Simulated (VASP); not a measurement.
# LiVO2 in VASP: single point with r2SCAN+U

Aim: the single point of LiVO2 with r2SCAN+U.

Program: VASP 6.6.1. These are calculated values, not measurements. Logs are shortened: lines on timing, memory, paths and dates and some standing lists are left out, and cuts for length are marked.

### 1 The cell of the first run

The cell holds a slab with vacuum, 4 atoms: a = 4.918 Å, b = 5.262 Å, c = 10.712 Å, α = 90.00°, β = 90.00°, γ = 100.42°.

### 2 Single point, r2SCAN+U, collinear spin, ferrimagnetic start

Input file POSCAR:

```
LiVO2
1.0
    4.9181940000      0.0000000000      0.0000000000
   -0.9520650000      5.1753790000      0.0000000000
    0.0000000000      0.0000000000     10.7116420000
V O Li
1 2 1
Direct
    0.6466540000      0.4573850000      0.0498460000
    0.0355680000      0.6910520000      0.0737400000
    0.3254270000      0.2545190000      0.0054290000
    0.4200560000      0.9533690000      0.1202380000
```

Input file INCAR.step1:

```
PREC = Accurate
ENCUT = 520
ISMEAR = 0
SIGMA = 0.0241
LREAL = F
LASPH = T
NELM = 150
ISPIN = 2
MAGMOM = 1.96 -0.8 -0.42 0.02
LMAXMIX = 4
LDAU = T
LDAUTYPE = 2
LDAUL = 2 -1 -1
LDAUU = 4.29 0 0
LDAUJ = 0 0 0
GGA = PE
ALGO = Normal
EDIFF = 1E-4
LWAVE = T
LCHARG = F
```

Input file INCAR.step2:

```
PREC = Accurate
ENCUT = 520
EDIFF = 1E-6
ISMEAR = 1
SIGMA = 0.0241
LREAL = F
LASPH = T
NELM = 150
ALGO = Normal
ISIF = 2
LWAVE = F
LCHARG = F
ISPIN = 2
MAGMOM = 1.96 -0.8 -0.42 0.02
LORBIT = 11
LMAXMIX = 4
LDAU = T
LDAUTYPE = 2
LDAUL = 2 -1 -1
LDAUU = 4.29 0 0
LDAUJ = 0 0 0
LDAUPRINT = 1
METAGGA = R2SCAN
LMIXTAU = T
ISTART = 1
```

Input file KPOINTS:

```
Automatic mesh
0
Gamma
  4 4 1
```

Potentials or basis: VASP PAW PBE potentials, release 64 (V_sv, O, Li_sv).

Run with:

```
$ cat potpaw_PBE.64/V_sv/POTCAR potpaw_PBE.64/O/POTCAR potpaw_PBE.64/Li_sv/POTCAR > POTCAR
$ cp INCAR.step1 INCAR
$ mpirun -np 1 vasp_std > vasp.out
$ cp INCAR.step2 INCAR
$ mpirun -np 1 vasp_std > vasp.out
```

OUTCAR:

```text
PREC = Accurate
   ENCUT = 520
   EDIFF = 1E-6
   ISMEAR = 1
   LREAL = F
   LASPH = T
   NELM = 150
   ISIF = 2
   ISPIN = 2
   LORBIT = 11
   METAGGA = R2SCAN
   ISTART = 1

 ion  position               nearest neighbor table
   1  0.647  0.457  0.050-   3 1.80   2 2.09
   2  0.036  0.691  0.074-   1 2.09   4 2.19
   3  0.325  0.255  0.005-   1 1.80   4 2.12
   4  0.420  0.953  0.120-   3 2.12   2 2.19

  LATTYP: Found a simple monoclinic cell.
 ALAT       =     4.9181940000
 B/A-ratio  =     2.1779624797
 C/A-ratio  =     1.0699499739
 COS(beta)  =    -0.1809245377

  Lattice vectors:

 A1 = (   4.9181940000,   0.0000000000,   0.0000000000)
 A2 = (   0.0000000000,   0.0000000000, -10.7116420000)
 A3 = (  -0.9520650000,   5.1753790000,   0.0000000000)

Analysis of symmetry for initial positions (statically):
=====================================================================
 Subroutine PRICEL returns:
 Original cell was already a primitive cell.

 Routine SETGRP: Setting up the symmetry group for a
 simple monoclinic supercell.

 Subroutine GETGRP returns: Found  1 space group operations
 (whereof  1 operations were pure point group operations)
 out of a pool of  4 trial point group operations.

The static configuration has the point symmetry C_1 .

Analysis of symmetry for dynamics (positions and initial velocities):
=====================================================================
 Subroutine PRICEL returns:
 Original cell was already a primitive cell.

 Routine SETGRP: Setting up the symmetry group for a
 simple monoclinic supercell.

 Subroutine GETGRP returns: Found  1 space group operations
 (whereof  1 operations were pure point group operations)
 out of a pool of  4 trial point group operations.

The dynamic configuration has the point symmetry C_1 .

Analysis of structural, dynamic, and magnetic symmetry:
=====================================================================
 Subroutine PRICEL returns:
 Original cell was already a primitive cell.

 Routine SETGRP: Setting up the symmetry group for a
 simple monoclinic supercell.

 Subroutine GETGRP returns: Found  1 space group operations
 (whereof  1 operations were pure point group operations)
 out of a pool of  4 trial point group operations.

The overall configuration has the point symmetry C_1 .

 Subroutine INISYM returns: Found  1 space group operations
 (whereof  1 operations are pure point group operations),
 and found     1 'primitive' translations

----------------------------------------------------------------------------------------

                                     Primitive cell

  volume of cell :     272.6490

  direct lattice vectors                    reciprocal lattice vectors
     4.918194000  0.000000000  0.000000000     0.203326668  0.037404063  0.000000000
    -0.952065000  5.175379000  0.000000000     0.000000000  0.193222564  0.000000000
     0.000000000  0.000000000 10.711642000     0.000000000  0.000000000  0.093356369

  length of vectors
     4.918194000  5.262221542 10.711642000     0.206738477  0.193222564  0.093356369

  position of ions in fractional coordinates (direct lattice)
     0.646654000  0.457385000  0.049846000
     0.035568000  0.691052000  0.073740000
     0.325427000  0.254519000  0.005429000
     0.420056000  0.953369000  0.120238000

  ion indices of the primitive-cell ions
   primitive index   ion index
                 1           1
                 2           2
                 3           3
                 4           4

----------------------------------------------------------------------------------------

 KPOINTS: Automatic mesh

Automatic generation of k-mesh.
 Grid dimensions read from file:
 generate k-points for:    4    4    1

 Generating k-lattice:

  Cartesian coordinates                     Fractional coordinates (reciprocal lattice)
     0.050831667  0.009351016  0.000000000     0.250000000  0.000000000  0.000000000
     0.000000000  0.048305641  0.000000000     0.000000000  0.250000000  0.000000000
     0.000000000  0.000000000  0.093356369     0.000000000  0.000000000  1.000000000

  Length of vectors
     0.051684619  0.048305641  0.093356369

[... 32 lines left out ...]
   ISPIN  =      2    spin polarized calculation?
   LNONCOLLINEAR =      F non collinear calculations
   LSORBIT =      F    spin-orbit coupling
   LASPH  =      T    aspherical Exc in radial PAW
   ENCUT  =  520.0 eV  38.22 Ry    6.18 a.u.   9.14  9.78 19.92*2*pi/ulx,y,z
   NELM   =    150;   NELMIN=  2; NELMDL=  0     # of ELM steps
   EDIFF  = 0.1E-05   stopping-criterion for ELM
   LREAL  =      F    real-space projection
   EDIFFG = 0.1E-04   stopping-criterion for IOM
   NSW    =      0    number of steps for IOM
   IBRION =     -1    ionic relax: 0-MD 1-quasi-New 2-CG
   NFREE  =      0    steps in history (QN), initial steepest desc. (CG)
   ISIF   =      2    stress and relaxation
   ISYM   =      2    0-nonsym 1-usesym 2-fastsym
   POTIM  = 0.5000    time-step for ionic-motion
   TEBEG  =    0.0;   TEEND  =   0.0 temperature during run
   PSTRESS=    0.0 pullay stress
   NELECT =      28.0000    total number of electrons
   NUPDOWN=      -1.0000    fix difference up-down
   EMIN   =  10.00;   EMAX   =-10.00  energy-range for DOS
   EFERMI =   0.00;   METHOD = LEGACY
   ISMEAR =     1;   SIGMA  =   0.02  broadening in eV -4-tet -1-fermi 0-gaus
   EFERMI_NEDOS =   21; number of points for ismear=-14 and -15
   IALGO  =     38    algorithm
   IMIX   =      4    mixing-type and parameters
     AMIX     =   0.40;   BMIX     =  1.00
     AMIX_MAG =   1.60;   BMIX_MAG =  1.00
  volume/ion in A,a.u.               =      68.16       459.98
  Fermi-wavevector in a.u.,A,eV,Ry     =   0.766642  1.448744  7.996698  0.587741
  Thomas-Fermi vector in A             =   1.867026
   LORBIT       =     11    0 simple, 1 ext, 2 COOP (PROOUT), +10 PAW based schemes
 LDA+U is selected, type is set to LDAUTYPE =  2
   angular momentum for each species LDAUL =     2   -1   -1
   U (eV)           for each species LDAUU =   4.3  0.0  0.0
   J (eV)           for each species LDAUJ =   0.0  0.0  0.0
   METAGGA = R2SCAN    functional components
   LHFCALC =     F    Hartree Fock is set to
   AEXX    =    0.0000 exact exchange contribution
   IVDW    =     0    specifies the selected vdW correction
   LEPSILON=     F    determine dielectric tensor
   LRPA    =     F    only Hartree local field effects (RPA)
 spin polarized calculation
 Methfessel and Paxton  Order N= 1 SIGMA  =   0.02
  energy-cutoff  :      520.00
  volume of cell :      272.65
 maximum number of plane-waves:      7354
 NGX is ok and might be reduce to    40
   NGX = 19   NGY = 19   NGZ = 39

 number of electron      27.9999991 magnetization      -0.0000004

atom =   1  type =  1  l = 2

 onsite density matrix

spin component  1

  0.2163  0.1649 -0.0113 -0.0826  0.0838
  0.1649  0.4500  0.2298 -0.2495  0.1348
 -0.0113  0.2298  0.1864 -0.1793  0.0532
 -0.0826 -0.2495 -0.1793  0.3930 -0.1012
  0.0838  0.1348  0.0532 -0.1012  0.2288

spin component  2

  0.3245 -0.1620  0.1893  0.0823  0.0418
 -0.1620  0.2945 -0.3264  0.0247 -0.0339
  0.1893 -0.3264  0.5686  0.0866 -0.0151
  0.0823  0.0247  0.0866  0.1249  0.0387
  0.0418 -0.0339 -0.0151  0.0387  0.1766

 occupancies and eigenvectors

  o =  0.0006  v =  0.0000  0.0000  0.0000  0.0000  0.0000 -0.2080 -0.6218 -0.3864  0.6040 -0.2366      0.0000  0.0000  0.0000  0.0000  0.0000  0.0000  0.0000  0.0000  0.0000  0.0000
  o =  0.0011  v =  0.4530 -0.4719  0.7442  0.1353 -0.0012  0.0000  0.0000  0.0000  0.0000  0.0000      0.0000  0.0000  0.0000  0.0000  0.0000  0.0000  0.0000  0.0000  0.0000  0.0000
  o =  0.1465  v =  0.5044 -0.0914 -0.2900 -0.4185 -0.6913  0.0000  0.0000  0.0000  0.0000  0.0000      0.0000  0.0000  0.0000  0.0000  0.0000  0.0000  0.0000  0.0000  0.0000  0.0000
  o =  0.1510  v =  0.0000  0.0000  0.0000  0.0000  0.0000  0.5350 -0.1780 -0.3123 -0.4428 -0.6233      0.0000  0.0000  0.0000  0.0000  0.0000  0.0000  0.0000  0.0000  0.0000  0.0000
  o =  0.1685  v = -0.0285 -0.5685 -0.2337 -0.5975  0.5142  0.0000  0.0000  0.0000  0.0000  0.0000      0.0000  0.0000  0.0000  0.0000  0.0000  0.0000  0.0000  0.0000  0.0000  0.0000
  o =  0.1687  v =  0.0000  0.0000  0.0000  0.0000  0.0000 -0.1319 -0.5513 -0.2469 -0.5516  0.5598      0.0000  0.0000  0.0000  0.0000  0.0000  0.0000  0.0000  0.0000  0.0000  0.0000
  o =  0.2555  v = -0.6903 -0.1138  0.4184 -0.3906 -0.4277  0.0000  0.0000  0.0000  0.0000  0.0000      0.0000  0.0000  0.0000  0.0000  0.0000  0.0000  0.0000  0.0000  0.0000  0.0000
  o =  0.2650  v =  0.0000  0.0000  0.0000  0.0000  0.0000 -0.6988 -0.1419  0.3585 -0.3495 -0.4907      0.0000  0.0000  0.0000  0.0000  0.0000  0.0000  0.0000  0.0000  0.0000  0.0000
  o =  0.9027  v = -0.2510 -0.6579 -0.3638  0.5450 -0.2734  0.0000  0.0000  0.0000  0.0000  0.0000      0.0000  0.0000  0.0000  0.0000  0.0000  0.0000  0.0000  0.0000  0.0000  0.0000
  o =  0.9038  v =  0.0000  0.0000  0.0000  0.0000  0.0000 -0.4059  0.5076 -0.7508 -0.1121 -0.0374      0.0000  0.0000  0.0000  0.0000  0.0000  0.0000  0.0000  0.0000  0.0000  0.0000

 number of electron      27.9999991 magnetization       0.0000004

 Free energy of the ion-electron system (eV)
  ---------------------------------------------------
  ext. energy  EPLUGINS =         0.00000000
  ---------------------------------------------------
  free energy    TOTEN  =       -27.57563374 eV

  energy without entropy =      -27.57563374  energy(sigma->0) =      -27.57563374

 E-fermi :  -3.3550     XC(G=0):  -3.0548

 val. band max:       -3.5355579667   @ k =   0.0000   0.0000   0.0000
 cond. band min:      -2.8841269194   @ k =   0.0000   0.0000   0.0000
 fundamental gap:      0.6514310472
 Fermi energy:        -3.3550059598

 spin component 1

 k-point     1 :       0.0000    0.0000    0.0000
  band No.  band energies     occupation
      1     -70.1895      1.00000
      2     -51.0916      1.00000
      3     -43.6278      1.00000
      4     -42.7081      1.00000
      5     -42.5546      1.00000
      6     -20.6535      1.00000
[... 186 lines left out ...]
      4     -42.7082      1.00000
      5     -42.5546      1.00000
      6     -20.6096      1.00000
[... 10 lines left out ...]
     17      -0.2255      0.00000
     18       0.3071      0.00000
 Fermi energy:        -3.3550059598

 spin component 2

 k-point     1 :       0.0000    0.0000    0.0000
  band No.  band energies     occupation
      1     -70.2088      1.00000
      2     -51.0927      1.00000
      3     -43.6546      1.00000
      4     -42.7321      1.00000
      5     -42.5624      1.00000
      6     -20.6367      1.00000
[... 187 lines left out ...]
      5     -42.5624      1.00000
      6     -20.5933      1.00000
[... 10 lines left out ...]
     17      -0.2956      0.00000
     18       0.2381      0.00000

------------------------ aborting loop because EDIFF is reached ----------------------------------------

  FORCE on cell =-STRESS in cart. coord.  units (eV):
  Direction    XX          YY          ZZ          XY          YZ          ZX
  --------------------------------------------------------------------------------------
  -------------------------------------------------------------------------------------
  Total      -15.4143906     -2.6589148     -1.5743587     -6.5720473     -1.1639871     -3.6500419
  in kB      -90.5801588    -15.6246803     -9.2514629    -38.6195667     -6.8399808    -21.4488775
  external PRESSURE =     -38.4854340 kB  Pullay stress =       0.0000000 kB

 VOLUME and BASIS-vectors are now :
 -----------------------------------------------------------------------------
  energy-cutoff  :      520.00
  volume of cell :      272.65
      direct lattice vectors                 reciprocal lattice vectors
     4.918194000  0.000000000  0.000000000     0.203326668  0.037404063  0.000000000
    -0.952065000  5.175379000  0.000000000     0.000000000  0.193222564  0.000000000
     0.000000000  0.000000000 10.711642000     0.000000000  0.000000000  0.093356369

 POSITION                                       TOTAL-FORCE (eV/Angst)
 -----------------------------------------------------------------------------------
      2.74491      2.36714      0.53393         1.253210      1.228798     -1.146942
     -0.48300      3.57646      0.78988        -2.561615     -1.600774      0.469776
      1.35819      1.31723      0.05815         3.247768      0.834955      1.696140
      1.15825      4.93405      1.28795        -1.939363     -0.462978     -1.018973
 -----------------------------------------------------------------------------------
    total drift:                               -0.018037     -0.006203      0.016322

  FREE ENERGIE OF THE ION-ELECTRON SYSTEM (eV)
  ---------------------------------------------------
  free  energy   TOTEN  =       -27.5756337417 eV

  energy  without entropy=      -27.5756337417  energy(sigma->0) =      -27.57563374

 total charge

# of ion       s       p       d       tot
------------------------------------------
    1        2.139   6.158   2.941  11.237
    2        1.568   3.285   0.000   4.853
    3        1.586   3.348   0.000   4.935
    4        2.005   0.011   0.000   2.016
--------------------------------------------------
tot          7.298  12.802   2.941  23.041

 magnetization (x)

# of ion       s       p       d       tot
------------------------------------------
    1       -0.001  -0.001  -0.015  -0.016
    2        0.000   0.018   0.000   0.019
    3        0.000   0.007   0.000   0.007
    4       -0.000  -0.000   0.000  -0.000
--------------------------------------------------
tot         -0.001   0.025  -0.015   0.009
```

Run time: 13 min. Hardware: 1 thread of Intel Xeon 6975P-C (Granite Rapids), shared host; peak memory 0.55 GiB.

Results:

- Free energy: -27.5756 eV
- Largest force: 3.758 eV/Å
- Band gap on the k mesh: 0.65 eV
- Net moment: 0.00 μB per cell
- Valence electrons inside the program's atomic spheres: V 11.24; O 4.85, 4.93; Li 2.02

Forces on the atoms (eV/Å):
```
V    1.253  1.229 -1.147
O   -2.562 -1.601  0.470
O    3.248  0.835  1.696
Li  -1.939 -0.463 -1.019
```

Levels at points of the mesh, in eV from the valence-band top:
Spin up:
```csv
k point,band 11,band 12,band 13,band 14,band 15,band 16,band 17,band 18
"(0.00, 0.00, 0.00)",-1.81,-1.07,-0.51,-0.06,0.72,3.29,3.32,3.74
"(0.50, 0.00, 0.00)",-1.80,-1.23,-0.66,-0.40,1.12,3.15,3.42,4.00
"(0.00, 0.50, 0.00)",-1.86,-1.26,-0.53,-0.26,1.23,3.10,3.30,3.61
"(0.50, 0.50, 0.00)",-1.85,-1.01,-0.61,-0.24,1.36,3.20,3.31,3.84
```
Spin down:
```
           k point  band 12  band 13  band 14  band 15  band 16  band 17
(0.00, 0.00, 0.00)    -1.05    -0.49     0.00     0.65     3.27     3.35
(0.50, 0.00, 0.00)    -1.21    -0.64    -0.39     1.09     3.14     3.35
(0.00, 0.50, 0.00)    -1.25    -0.51    -0.20     1.16     3.16     3.32
(0.50, 0.50, 0.00)    -0.99    -0.56    -0.22     1.32     3.17     3.24
```

Eigenvalues of the final occupation matrices:
| site | spin | trace | eigenvalues |
| --- | --- | --- | --- |
| site 1 d | 1 | 1.47 | 0.00 0.15 0.17 0.26 0.90 |
| site 1 d | 2 | 1.49 | 0.00 0.15 0.17 0.26 0.90 |

Caveat: the cutoff is under 1.25 times the usual one of these potentials, so pressure, stress and relaxed cells hold a basis-set (Pulay) error; the PAW data sets were made with another functional, which shifts forces and pressure a little. The state reached can hang on the start; a lower one may exist.
